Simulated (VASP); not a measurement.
BaS:

```xyz
4
Lattice="4.4124 0.0000 0.0000 -2.2062 3.8212 0.0000 0.0000 0.0000 7.7539" Properties=species:S:1:pos:R:3 pbc="T T T"
Ba    0.0000    2.5475    1.9385
Ba    2.2062    1.2737    5.8154
S     0.0000    0.0000    0.0000
S     0.0000    0.0000    3.8770
```

Base run:

| Item | Value |
| --- | --- |
| Program | VASP 6.6.1 |
| Functional | PBE |
| Potentials or basis | VASP PAW PBE potentials, release 64 (Ba_sv, S) |
| Cutoff | 520 eV |
| k mesh | 8 × 8 × 6 |
| Occupations | gaussian, width 0.05 eV |
| Spin | no spin polarisation |

Its results: band gap on the k mesh 1.91 eV (least direct gap 2.20 eV); pressure 0.6 GPa.

Q: The run is repeated on the same cell with these changes: functional from PBE to PBEsol. What comes out?

A: Band gap on the k mesh 1.79 eV (least direct gap 2.08 eV); pressure -1.3 GPa.

PBEsol binds more tightly than PBE, so the same cell stands under less pressure.

Caveats: spin-orbit coupling is left out, which moves the levels of the heavy elements; the PAW data sets were made with another functional, which shifts forces and pressure a little (at least some runs).

A k mesh can miss the band edges.

Wall-clock times with 4 atoms in the input: PBEsol single point, 83 s; PBE single point, 97 s. They ran on one MPI rank of AMD EPYC 9R45 (Zen 5). Launch command: `mpirun -np 1 vasp_std > vasp.out`. This isn't a like-for-like benchmark. The hosts were shared with other jobs, which can slow a run.
